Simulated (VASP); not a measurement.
# Pr (I4/mmm) in VASP: further runs, part 2 of 2

VASP 6.6.1.

### Step 3. Single point, PBE, collinear spin, ferromagnetic start

Contents of INCAR:

```
SYSTEM = Pr
ALGO = Normal ; EDIFF = 1E-6
ENCUT = 600 ; GGA = PE
GGA_COMPAT = .FALSE. ; ISIF = 2
ISMEAR = -1 ; ISPIN = 2
LASPH = .TRUE. ; LCHARG = .FALSE.
LMAXMIX = 6 ; LORBIT = 11
LREAL = .FALSE. ; LWAVE = .FALSE.
MAGMOM = -1.5 ; NBANDS = 16
NELM = 200 ; PREC = Accurate
SIGMA = 0.05
```

Contents of KPOINTS:

```
k-points
0
G
  9 9 9
  0 0 0
```

Contents of POSCAR:

```
Pr
1.0
   -2.1944725387      2.1944725387      1.8859478524
    2.1944725387     -2.1944725387      1.8859478524
    2.1944725387      2.1944725387     -1.8859478524
Pr
1
Direct
    0.0000000000      0.0000000000      0.0000000000
```

Potentials or basis: VASP PAW PBE potentials, release 64 (Pr).

Run with:

```console
$ cat potpaw_PBE.64/Pr/POTCAR > POTCAR
$ mpirun -np 1 vasp_std > vasp.out
```

OUTCAR:

```text
SYSTEM = Pr
   EDIFF = 1E-6
   ENCUT = 600
   GGA = PE
   ISIF = 2
   ISMEAR = -1
   ISPIN = 2
   LASPH = .TRUE.
   LORBIT = 11
   LREAL = .FALSE.
   NELM = 200
   PREC = Accurate

 ion  position               nearest neighbor table
   1  0.000  0.000  0.000-

  LATTYP: Found a body centered tetragonal cell.
 ALAT       =     4.3889450774
 C/A-ratio  =     0.8594082720

  Lattice vectors:

 A1 = (  -2.1944725387,   2.1944725387,   1.8859478524)
 A2 = (   2.1944725387,  -2.1944725387,   1.8859478524)
 A3 = (   2.1944725387,   2.1944725387,  -1.8859478524)

Analysis of symmetry for initial positions (statically):
=====================================================================
 Subroutine PRICEL returns:
 Original cell was already a primitive cell.

 Routine SETGRP: Setting up the symmetry group for a
 body centered tetragonal supercell.

 Subroutine GETGRP returns: Found 16 space group operations
 (whereof 16 operations were pure point group operations)
 out of a pool of 16 trial point group operations.

The static configuration has the point symmetry D_4h.

Analysis of symmetry for dynamics (positions and initial velocities):
=====================================================================
 Subroutine PRICEL returns:
 Original cell was already a primitive cell.

 Routine SETGRP: Setting up the symmetry group for a
 body centered tetragonal supercell.

 Subroutine GETGRP returns: Found 16 space group operations
 (whereof 16 operations were pure point group operations)
 out of a pool of 16 trial point group operations.

The dynamic configuration has the point symmetry D_4h.

Analysis of structural, dynamic, and magnetic symmetry:
=====================================================================
 Subroutine PRICEL returns:
 Original cell was already a primitive cell.

 Routine SETGRP: Setting up the symmetry group for a
 body centered tetragonal supercell.

 Subroutine GETGRP returns: Found 16 space group operations
 (whereof 16 operations were pure point group operations)
 out of a pool of 16 trial point group operations.

The overall configuration has the point symmetry D_4h.

 Subroutine INISYM returns: Found 16 space group operations
 (whereof 16 operations are pure point group operations),
 and found     1 'primitive' translations

----------------------------------------------------------------------------------------

                                     Primitive cell

  volume of cell :      36.3287

  direct lattice vectors                    reciprocal lattice vectors
    -2.194472539  2.194472539  1.885947852     0.000000000  0.227845184  0.265118677
     2.194472539 -2.194472539  1.885947852     0.227845184  0.000000000  0.265118677
     2.194472539  2.194472539 -1.885947852     0.227845184  0.227845184  0.000000000

  length of vectors
     3.631558722  3.631558722  3.631558722     0.349573084  0.349573084  0.322221750

  position of ions in fractional coordinates (direct lattice)
     0.000000000  0.000000000  0.000000000

  ion indices of the primitive-cell ions
   primitive index   ion index
                 1           1

----------------------------------------------------------------------------------------

 KPOINTS: k-points

Automatic generation of k-mesh.
[... 55 lines left out ...]
   NGXF,Y,Z  is equivalent  to a cutoff of  27.47, 27.47, 27.47 a.u.
 SYSTEM =  Pr
   PREC   = accura    normal or accurate (medium, high low for compatibility)
   ISTART =      0    job   : 0-new  1-cont  2-samecut
   ICHARG =      2    charge: 1-file 2-atom 10-const
   ISPIN  =      2    spin polarized calculation?
   LNONCOLLINEAR =      F non collinear calculations
   LSORBIT =      F    spin-orbit coupling
   LASPH  =      T    aspherical Exc in radial PAW
   ENCUT  =  600.0 eV  44.10 Ry    6.64 a.u.   7.25  7.25  7.25*2*pi/ulx,y,z
   NELM   =    200;   NELMIN=  2; NELMDL= -5     # of ELM steps
   EDIFF  = 0.1E-05   stopping-criterion for ELM
   LREAL  =      F    real-space projection
   EDIFFG = 0.1E-04   stopping-criterion for IOM
   NSW    =      0    number of steps for IOM
   IBRION =     -1    ionic relax: 0-MD 1-quasi-New 2-CG
   NFREE  =      0    steps in history (QN), initial steepest desc. (CG)
   ISIF   =      2    stress and relaxation
   ISYM   =      2    0-nonsym 1-usesym 2-fastsym
   POTIM  = 0.5000    time-step for ionic-motion
   TEBEG  =    0.0;   TEEND  =   0.0 temperature during run
   PSTRESS=    0.0 pullay stress
   NELECT =      13.0000    total number of electrons
   NUPDOWN=      -1.0000    fix difference up-down
   EMIN   =  10.00;   EMAX   =-10.00  energy-range for DOS
   EFERMI =   0.00;   METHOD = LEGACY
   ISMEAR =    -1;   SIGMA  =   0.05  broadening in eV -4-tet -1-fermi 0-gaus
   EFERMI_NEDOS =   21; number of points for ismear=-14 and -15
   IALGO  =     38    algorithm
   IMIX   =      4    mixing-type and parameters
     AMIX     =   0.40;   BMIX     =  1.00
     AMIX_MAG =   1.60;   BMIX_MAG =  1.00
  volume/ion in A,a.u.               =      36.33       245.16
  Fermi-wavevector in a.u.,A,eV,Ry     =   1.162267  2.196366 18.379633  1.350865
  Thomas-Fermi vector in A             =   2.298830
   LORBIT       =     11    0 simple, 1 ext, 2 COOP (PROOUT), +10 PAW based schemes
   GGA     = PE    functional components
   LHFCALC =     F    Hartree Fock is set to
   AEXX    =    0.0000 exact exchange contribution
   IVDW    =     0    specifies the selected vdW correction
   LEPSILON=     F    determine dielectric tensor
   LRPA    =     F    only Hartree local field effects (RPA)
 spin polarized calculation
  energy-cutoff  :      600.00
  volume of cell :       36.33
 maximum number of plane-waves:      1230
 NGX is ok and might be reduce to    30

 number of electron      13.0000000 magnetization      -2.9177972

 Free energy of the ion-electron system (eV)
  ---------------------------------------------------
  ext. energy  EPLUGINS =         0.00000000
  ---------------------------------------------------
  free energy    TOTEN  =        -5.39695078 eV

  energy without entropy =       -5.32979518  energy(sigma->0) =       -5.36337298

 E-fermi :   5.6599     XC(G=0):  -9.6998

 val. band max:        5.6587190022   @ k =  -0.3333  -0.3333   0.1111
 cond. band min:       5.6615775829   @ k =   0.3333   0.2222   0.1111
 fundamental gap:      0.0028585807
 Fermi energy:         5.6599281311

 spin component 1

 k-point     1 :       0.0000    0.0000    0.0000
  band No.  band energies     occupation
      1     -29.3216      1.00000
      2     -11.0353      1.00000
      3     -11.0353      1.00000
      4     -10.8605      1.00000
      5       2.5567      1.00000
      6       7.0086      0.00000
[... 435 lines left out ...]
      5       4.8040      1.00000
      6       6.8115      0.00000
[... 8 lines left out ...]
     15       9.0524      0.00000
     16      10.3075      0.00000

 [... further k-points ...]

 spin component 2

 k-point     1 :       0.0000    0.0000    0.0000
  band No.  band energies     occupation
      1     -30.4670      1.00000
      2     -11.9545      1.00000
      3     -11.9545      1.00000
      4     -11.8246      1.00000
      5       1.8062      1.00000
      6       5.2479      0.99974
[... 435 lines left out ...]
      5       3.9766      1.00000
      6       5.1639      0.99995
[... 8 lines left out ...]
     15       8.2775      0.00000
     16       9.6585      0.00000

 [... further k-points ...]

------------------------ aborting loop because EDIFF is reached ----------------------------------------

  FORCE on cell =-STRESS in cart. coord.  units (eV):
  Direction    XX          YY          ZZ          XY          YZ          ZX
  --------------------------------------------------------------------------------------
  -------------------------------------------------------------------------------------
  Total       -0.4058999     -0.4058999     -0.2949346      0.0000000     -0.0000000      0.0000000
  in kB      -17.9010939    -17.9010939    -13.0072739      0.0000000     -0.0000000      0.0000000
  external PRESSURE =     -16.2698206 kB  Pullay stress =       0.0000000 kB

 VOLUME and BASIS-vectors are now :
 -----------------------------------------------------------------------------
  energy-cutoff  :      600.00
  volume of cell :       36.33
      direct lattice vectors                 reciprocal lattice vectors
    -2.194472539  2.194472539  1.885947852     0.000000000  0.227845184  0.265118677
     2.194472539 -2.194472539  1.885947852     0.227845184  0.000000000  0.265118677
     2.194472539  2.194472539 -1.885947852     0.227845184  0.227845184  0.000000000

 POSITION                                       TOTAL-FORCE (eV/Angst)
 -----------------------------------------------------------------------------------
      0.00000      0.00000      0.00000        -0.000000      0.000000     -0.000000
 -----------------------------------------------------------------------------------
    total drift:                                0.000000     -0.000000      0.000000

  FREE ENERGIE OF THE ION-ELECTRON SYSTEM (eV)
  ---------------------------------------------------
  free  energy   TOTEN  =        -5.3969507802 eV

  energy  without entropy=       -5.3297951780  energy(sigma->0) =       -5.36337298

 total charge

# of ion       s       p       d       f       tot
--------------------------------------------------
    1        1.998   5.283   0.550   2.178  10.009

 magnetization (x)

# of ion       s       p       d       f       tot
--------------------------------------------------
    1        0.010   0.020  -0.179  -2.139  -2.288
```

stdout:

```text
POSCAR found type information on POSCAR Pr
 POSCAR found :  1 types and       1 ions
 scaLAPACK will be used
 LDA part: xc-table for (Slater+PW92), standard interpolation
 POSCAR, INCAR and KPOINTS ok, starting setup
 FFT: planning ... GRIDC
 FFT: planning ... GRID_SOFT
 FFT: planning ... GRID
 WAVECAR not read
 entering main loop
```

It took 4 min on 1 thread of AMD EPYC 7R43 (Zen 3), shared host; peak memory 0.23 GiB.

Results:

```
Free energy                                           : -5.3970 eV
Pressure                                              : -1.6 GPa
Net moment                                            : -2.92 μB per cell
Site moments                                          : Pr -2.29 μB
Valence electrons inside the program's atomic spheres : Pr 10.01
```

Stress tensor (GPa, compression positive):
```
-1.79  0.00  0.00
 0.00 -1.79  0.00
 0.00  0.00 -1.30
```

Caveat: the magnetic or orbital state may not be the lowest; spin-orbit coupling is left out, which moves the levels of the heavy elements; semilocal functionals describe open f shells poorly, which spoils levels, moments and volumes. The state reached can hang on the start; a lower one may exist.
